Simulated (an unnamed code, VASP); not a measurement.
# Cd3HgS4: VASP beside the unnamed code

The input INCAR:

```
SYSTEM = Cd3HgS4
  PREC = Accurate
  ENCUT = 630
  EDIFF = 1E-7
  ISMEAR = 0
  SIGMA = 0.1
  LREAL = .False.
  LASPH = .True.
  NELM = 120
  ALGO = Normal
  ISIF = 3
  LWAVE = .False.
  LCHARG = .False.
  GGA = PE
  IBRION = 2
  NSW = 90
  EDIFFG = -0.04
  GGA_COMPAT = .False.
  NELMIN = 4
```

Contents of KPOINTS:

```
Automatic mesh
0
Gamma
  6 6 2
  0 0 0
```

Contents of POSCAR:

```
Cd3HgS4
1.0
    4.0902779500      0.0000000000      0.0000000000
   -2.0451389800      3.5422846200      0.0000000000
    0.0000000000      0.0000000000     13.3526616000
Cd Hg S
3 1 4
Direct
    0.3333333300      0.6666666700      0.5000000000
    0.6666666700      0.3333333300      0.2500000000
    0.6666666700      0.3333333300      0.7500000000
    0.3333333300      0.6666666700      0.0000000000
    0.3333333300      0.6666666700      0.1925000000
    0.3333333300      0.6666666700      0.6925000000
    0.6666666700      0.3333333300      0.4425000000
    0.6666666700      0.3333333300      0.9425000000
```

Input for the unnamed code:

```yaml
crystal:
  lattice:
    - [4.09027795, 0.0, 0.0]
    - [-2.04513898, 3.54228462, 0.0]
    - [0.0, 0.0, 13.3526616]
  atoms:
    - { symbol: Cd, position: [0.33333333, 0.66666667, 0.5] }
    - { symbol: Cd, position: [0.66666667, 0.33333333, 0.25] }
    - { symbol: Cd, position: [0.66666667, 0.33333333, 0.75] }
    - { symbol: Hg, position: [0.33333333, 0.66666667, 0.0] }
    - { symbol: S, position: [0.33333333, 0.66666667, 0.1925] }
    - { symbol: S, position: [0.33333333, 0.66666667, 0.6925] }
    - { symbol: S, position: [0.66666667, 0.33333333, 0.4425] }
    - { symbol: S, position: [0.66666667, 0.33333333, 0.9425] }
basis:
  ecutwfc: 420
kpoints:
  mp_grid: { grid: [6, 6, 2] }
hamiltonian:
  xc: pbe
scf:
  occupations: { method: gaussian, width: 0.1 }
  lower_state_search: "off"
output:
  forces: true
  stress: true
  eigenvalues: true
relax:
  adjacent_minimum: "off"
  f_tol: 0.04
  max_steps: 70
  cell: { stress_tol: 0.4 }
```

Alike in both runs: task relaxation of cell and atoms; functional PBE; k mesh 6 × 6 × 2; occupations gaussian, width 0.1 eV; no spin polarisation.

|  | VASP | unnamed code |
| --- | --- | --- |
| version | VASP 6.6.1 | unnamed code |
| potentials or method | VASP PAW PBE potentials, release 64 (Cd_sv_GW, Hg_sv_GW, S) | scalar-relativistic, plane waves, PAW |
| plane-wave cutoff (eV) | 630 | 420 |
| valence electrons in the cell | 104 | 104 |

```tsv
	VASP	unnamed code	unnamed code less VASP
gap on the k mesh at the Fermi level, each at its own relaxed structure (eV)	0.54	0.53	-0.007
relaxed volume (Å³/atom)	26.15	26.26	+0.107
relaxed length of the cell vector where the two differ most in proportion (Å)	13.679	13.717	+0.0377
```

Neither program's run includes spin-orbit coupling.

Cost of the runs:

- unnamed code: 128 s of wall time on 1 thread of an AMD EPYC (Zen 3), started by `dft run input.yaml --threads 1 --pin off --max-ram 2560MiB --backend cpu --events-out ev --progress --plain --runs-dir out`.

Each time is that of a single run on a shared host, so it is rough. The unnamed code's time covers its whole relaxation, of 5 steps. The unnamed code was a development build. These times show the scale of the cost.
